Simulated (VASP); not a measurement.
# TePb (P6_3mc) in VASP: notebook, part 2 of 2

VASP 6.6.1. The steps go on from the part before.

## (4) Single point, PBE

This run uses another cell than the first one, of 43.04 Å³/atom.

Input file INCAR:

```
SYSTEM = TePb
  ALGO = Normal
  EDIFF = 1E-7
  ENCUT = 520
  GGA = PE
  ISIF = 2
  ISMEAR = 0
  LASPH = .True.
  LCHARG = .True.
  LELF = .True.
  LREAL = .False.
  LVHAR = .True.
  LWAVE = .False.
  NBANDS = 28
  NELM = 60
  PREC = Accurate
  SIGMA = 0.01
```

Input file KPOINTS:

```
k-points
0
Gamma
  6 6 4
  0 0 0
```

Input file POSCAR:

```
TePb
1.0
    5.4984073724      0.0000000000      0.0000000000
   -2.7492036862      4.7617604648      0.0000000000
    0.0000000000      0.0000000000      6.5753564412
Pb Te
2 2
Direct
    0.3333333333      0.6666666667     -0.0620409686
    0.6666666667      0.3333333333      0.4379590314
    0.3333333333      0.6666666667      0.4370409686
    0.6666666667      0.3333333333      0.9370409686
```

Potentials or basis: VASP PAW PBE potentials, release 64 (Pb_d, Te).

Command:

```
> cat potpaw_PBE.64/Pb_d/POTCAR potpaw_PBE.64/Te/POTCAR > POTCAR
> mpirun -np 1 vasp_std > vasp.out
```

OUTCAR:

```text
SYSTEM = TePb
   EDIFF = 1E-7
   ENCUT = 520
   GGA = PE
   ISIF = 2
   ISMEAR = 0
   LASPH = .True.
   LREAL = .False.
   NELM = 60
   PREC = Accurate

 ion  position               nearest neighbor table
   1  0.333  0.667  0.938-   4 3.17   4 3.17   4 3.17   3 3.28   3 3.29
   2  0.667  0.333  0.438-   3 3.17   3 3.17   3 3.17   4 3.28   4 3.29
   3  0.333  0.667  0.437-   2 3.17   2 3.17   2 3.17   1 3.28   1 3.29
   4  0.667  0.333  0.937-   1 3.17   1 3.17   1 3.17   2 3.28   2 3.29

  LATTYP: Found a hexagonal cell.
 ALAT       =     5.4984073724
 C/A-ratio  =     1.1958656381

  Lattice vectors:

 A1 = (   5.4984073724,   0.0000000000,   0.0000000000)
 A2 = (  -2.7492036862,   4.7617604648,   0.0000000000)
 A3 = (   0.0000000000,   0.0000000000,   6.5753564412)

Analysis of symmetry for initial positions (statically):
=====================================================================
 Subroutine PRICEL returns:
 Original cell was already a primitive cell.

 Routine SETGRP: Setting up the symmetry group for a
[... 167 lines left out ...]
  free energy    TOTEN  =       -14.68803887 eV

  energy without entropy =      -14.68803887  energy(sigma->0) =      -14.68803887

 E-fermi :   3.5923     XC(G=0):  -7.9432

 val. band max:        3.5200233365   @ k =   0.3333   0.3333   0.5000
 cond. band min:       4.6458620833   @ k =   0.3333   0.3333   0.5000
 fundamental gap:      1.1258387468
 Fermi energy:         3.5923037102

 k-point     1 :       0.0000    0.0000    0.0000
  band No.  band energies     occupation
      1     -13.3212      2.00000
      2     -13.2887      2.00000
      3     -13.2887      2.00000
      4     -13.2879      2.00000
      5     -13.2879      2.00000
      6     -13.2775      2.00000
[... 640 lines left out ...]
     27       9.0125      0.00000
     28       9.0125      0.00000

------------------------ aborting loop because EDIFF is reached ----------------------------------------

  FORCE on cell =-STRESS in cart. coord.  units (eV):
  Direction    XX          YY          ZZ          XY          YZ          ZX
  --------------------------------------------------------------------------------------
  -------------------------------------------------------------------------------------
  Total        0.5287689      0.5287689      0.6388973     -0.0000000      0.0000000      0.0000000
  in kB        4.9209929      4.9209929      5.9459037     -0.0000000      0.0000000      0.0000000
  external PRESSURE =       5.2626299 kB  Pullay stress =       0.0000000 kB

 VOLUME and BASIS-vectors are now :
 -----------------------------------------------------------------------------
  energy-cutoff  :      520.00
  volume of cell :      172.16
      direct lattice vectors                 reciprocal lattice vectors
     5.498407372  0.000000000  0.000000000     0.181870846  0.105003182  0.000000000
    -2.749203686  4.761760465  0.000000000     0.000000000  0.210006364  0.000000000
     0.000000000  0.000000000  6.575356441     0.000000000  0.000000000  0.152083010

 POSITION                                       TOTAL-FORCE (eV/Angst)
 -----------------------------------------------------------------------------------
     -0.00000      3.17451      6.16741         0.000000      0.000000     -0.001914
      2.74920      1.58725      2.87974         0.000000      0.000000     -0.001914
     -0.00000      3.17451      2.87370        -0.000000      0.000000      0.001914
      2.74920      1.58725      6.16138        -0.000000     -0.000000      0.001914
 -----------------------------------------------------------------------------------
    total drift:                               -0.000000      0.000000     -0.000382

  FREE ENERGIE OF THE ION-ELECTRON SYSTEM (eV)
  ---------------------------------------------------
  free  energy   TOTEN  =       -14.6880388750 eV

  energy  without entropy=      -14.6880388750  energy(sigma->0) =      -14.68803887
```

Run time: 77 s. Hardware: 1 thread of Intel Xeon Platinum 8488C (Sapphire Rapids), shared host; peak memory 0.33 GiB.

What came out:

- Free energy: -14.6880 eV
- Pressure: 0.5 GPa
- Band gap on the k mesh: 1.13 eV

Stress tensor (GPa, compression positive):
```
0.49 0.00 0.00
0.00 0.49 0.00
0.00 0.00 0.59
```

Levels at points of the mesh, in eV from the valence-band top:
```
           k point  band 17  band 18  band 19  band 20  band 21  band 22  band 23  band 24
(0.00, 0.00, 0.00)    -2.65    -1.37    -1.36    -1.36     1.32     1.32     2.88     2.88
(0.50, 0.00, 0.00)    -2.45    -1.93    -1.77    -0.40     2.34     3.44     3.47     4.05
(0.00, 0.00, 0.50)    -2.05    -2.05    -1.17    -1.17     1.81     1.81     1.81     1.81
(0.50, 0.00, 0.50)    -1.38    -1.38    -0.60    -0.60     1.27     1.27     2.72     2.72
```

Caveat: the structure was generated, so it needn't be the stable form of TePb; spin-orbit coupling is left out, which moves the levels of the heavy elements.

## (5) Single point, PBE

This run uses another cell than the first one, of 43.83 Å³/atom.

Input file INCAR:

```
SYSTEM = TePb
  PREC = Accurate
  ENCUT = 520
  EDIFF = 1E-6
  ISMEAR = 0
  SIGMA = 0.01
  LREAL = .False.
  LASPH = .True.
  NELM = 80
  ALGO = Normal
  ISIF = 2
  LWAVE = .False.
  LCHARG = .True.
  GGA = PE
  LELF = .True.
  LVHAR = .True.
  NBANDS = 28
```

Input file KPOINTS:

```
regular mesh
0
Gamma
  6 6 4
  0 0 0
```

Input file POSCAR:

```
TePb
1.0
    5.5300314096      0.0000000000      0.0000000000
   -2.7650157048      4.7891476844      0.0000000000
    0.0000000000      0.0000000000      6.6205249585
Pb Te
2 2
Direct
    0.3333333333      0.6666666667     -0.0620514360
    0.6666666667      0.3333333333      0.4379485640
    0.3333333333      0.6666666667      0.4370514360
    0.6666666667      0.3333333333      0.9370514360
```

Command:

```
> cat potpaw_PBE.64/Pb_d/POTCAR potpaw_PBE.64/Te/POTCAR > POTCAR
> mpirun -np 1 vasp_std > vasp.out
```

Run time: 64 s. Hardware: 1 thread of Intel Xeon Platinum 8488C (Sapphire Rapids), shared host; peak memory 0.33 GiB.

It converged, with:

| Item | Value |
| --- | --- |
| Free energy | -14.6935 eV |
| Pressure | 0.0 GPa |
| Band gap on the k mesh | 1.14 eV |

Levels at points of the mesh, in eV from the valence-band top:
| k point | band 17 | band 18 | band 19 | band 20 | band 21 | band 22 | band 23 | band 24 |
| --- | --- | --- | --- | --- | --- | --- | --- | --- |
| (0.00, 0.00, 0.00) | -2.55 | -1.30 | -1.30 | -1.30 | 1.37 | 1.37 | 2.88 | 2.88 |
| (0.50, 0.00, 0.00) | -2.35 | -1.86 | -1.71 | -0.38 | 2.34 | 3.42 | 3.44 | 4.04 |
| (0.00, 0.00, 0.50) | -1.98 | -1.98 | -1.13 | -1.13 | 1.85 | 1.85 | 1.85 | 1.85 |
| (0.50, 0.00, 0.50) | -1.32 | -1.32 | -0.58 | -0.58 | 1.28 | 1.28 | 2.71 | 2.71 |

Caveat: the structure was generated, so it needn't be the stable form of TePb; spin-orbit coupling is left out, which moves the levels of the heavy elements. A k mesh can miss the band edges.

## (6) The runs side by side

| cell | gap on the mesh (eV) | pressure (GPa) |
| --- | --- | --- |
| a = 5.417, b = 5.417, c = 6.485 Å, angles 90.0, 90.0, 120.0°, 4 atoms | 1.06 | 2.0 |
| a = 5.474, b = 5.474, c = 6.554 Å, angles 90.0, 90.0, 120.0°, 4 atoms | 1.11 | 0.9 |
| a = 5.498, b = 5.498, c = 6.575 Å, angles 90.0, 90.0, 120.0°, 4 atoms | 1.13 | 0.5 |
| a = 5.530, b = 5.530, c = 6.621 Å, angles 90.0, 90.0, 120.0°, 4 atoms | 1.14 | 0.0 |

Alike in all rows: task single point; level PBE; potentials or basis VASP PAW PBE potentials, release 64 (Pb_d, Te); no spin polarisation; k mesh 6 × 6 × 4; cutoff (eV) 520; smearing gaussian 0.01 eV.

Caveats: the structure was generated, so it needn't be the stable form of TePb; spin-orbit coupling is left out, which moves the levels of the heavy elements.

Absolute energies hang on the potentials; compare differences alone.
